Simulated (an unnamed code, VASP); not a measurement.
## Ga2Sb2CO in VASP and in the unnamed code

```
Sb Ga O C
1.0
     4.33438    0.00000    0.00000
    -2.16719    3.75368    0.00000
     0.00000    0.00000   23.31974
Sb Ga O C
2 2 1 1
Direct
  0.00000 0.00000 0.17153
  0.33333 0.66667 0.33016
  0.33333 0.66667 0.20947
  0.66667 0.33333 0.36320
  0.33333 0.55556 0.52186
  0.33333 0.55556 0.57118
```

Alike in both runs: task single point; functional PBE; dispersion D3(BJ); k mesh 6 × 6 × 1; occupations gaussian, width 0.1 eV; no spin polarisation.

|  | VASP | unnamed code |
| --- | --- | --- |
| version | VASP 6.6.1 | unnamed code |
| potentials or method | VASP PAW PBE potentials, release 64 (Sb, Ga_d, O, C) | scalar-relativistic, plane waves, PAW |
| plane-wave cutoff (eV) | 520 | 420 |
| valence electrons in the cell | 46 | 66 |

|  | VASP | unnamed code | unnamed code less VASP |
| --- | --- | --- | --- |
| gap on the k mesh at the Fermi level (eV) | 0.04 | 0.04 | -0.004 |
| least direct gap on the mesh (eV) | 0.15 | 0.15 | +0.005 |
| rms of the force components (eV/Å) | 0.240 | 0.508 | +0.2678 |

One of these differences is far larger than is usual between the two programs; its cause wasn't traced. VASP's potentials hold 46 valence electrons a cell and the unnamed code's 66, so a difference there can come from the potentials and not from the codes.

Neither program's run includes spin-orbit coupling. Noted on VASP's run: the standard files for N, O and F lose accuracy on very short bonds.

Run times:

- unnamed code: 31 s of wall time on 1 thread of an Arm Neoverse V2, started by `dft run input.yaml --threads 1 --pin off --max-ram 3072MiB --backend cpu --events-out ev --progress --plain --runs-dir out`.

Each run was timed once on a host shared with other jobs, which can slow it. A run may also have computed things that aren't shown. The unnamed code was a development build. These times show the scale of the cost.
